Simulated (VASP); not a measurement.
**SiO2: single point with r2SCAN**

SiO2:

```
CELL_PARAMETERS angstrom
5.17958 0.00000 0.00000
-2.58979 4.48565 0.00000
0.00000 0.00000 8.58286
ATOMIC_POSITIONS crystal
Si 0.66667 0.33333 0.93740
Si 0.66667 0.33333 0.56260
Si 0.33333 0.66667 0.06260
Si 0.33333 0.66667 0.43740
O 0.00000 0.44725 0.00000
O 0.44725 0.44725 0.50000
O 0.55275 0.00000 0.50000
O 0.55275 0.55275 0.00000
O 0.00000 0.55275 0.50000
O 0.66667 0.33333 0.75000
O 0.33333 0.66667 0.25000
O 0.44725 0.00000 0.00000
```

| Property | Result |
| --- | --- |
| Program | VASP 6.6.1 |
| Task | single point |
| Functional | r2SCAN |
| Potentials or basis | VASP PAW PBE potentials, release 64 (Si, O) |
| Cutoff | 520 eV |
| k mesh | 6 × 6 × 4 |
| Occupations | gaussian, width 0.02 eV |
| Spin | no spin polarisation |
| Dipole correction | no |
| Further INCAR settings | ALGO = Normal; EDIFF = 1e-07; NBANDS = 44 |

The pressure is -1.8 GPa and the largest force is 0.008 eV/Å. The band gap on the k mesh is 6.09 eV (least direct gap 6.11 eV).

Forces in eV/Å, atoms in the order of the input:
```
Si   0.000  0.000 -0.003
Si   0.000  0.000  0.003
Si   0.000  0.000  0.003
Si   0.000  0.000 -0.003
O   -0.004  0.007  0.000
O    0.004  0.007  0.000
O   -0.008  0.000  0.000
O   -0.004 -0.007  0.000
O    0.004 -0.007  0.000
O    0.000  0.000  0.000
O    0.000  0.000  0.000
O    0.008  0.000  0.000
```

Levels at points of the mesh, in eV from the valence-band top:
| k point | band 29 | band 30 | band 31 | band 32 | band 33 | band 34 | band 35 | band 36 |
| --- | --- | --- | --- | --- | --- | --- | --- | --- |
| (0.00, 0.00, 0.00) | -0.32 | -0.30 | -0.01 | -0.01 | 6.09 | 8.50 | 8.69 | 9.41 |
| (0.50, 0.00, 0.00) | -0.96 | -0.79 | -0.63 | 0.00 | 8.41 | 8.55 | 9.26 | 9.96 |
| (0.00, 0.00, 0.50) | -0.31 | -0.31 | -0.27 | -0.27 | 6.87 | 6.87 | 9.84 | 9.84 |
| (0.50, 0.00, 0.50) | -0.76 | -0.76 | -0.34 | -0.34 | 8.80 | 8.80 | 8.92 | 8.92 |

It took 10 min on 1 thread of Intel(R) Xeon(R) Platinum 8259CL CPU @ 2.50GHz (Skylake/Cascade Lake), on a shared host, peak memory 0.41 GiB.

Caveat: the PAW data sets were made with another functional, which shifts forces and pressure a little. A k mesh can miss the band edges.
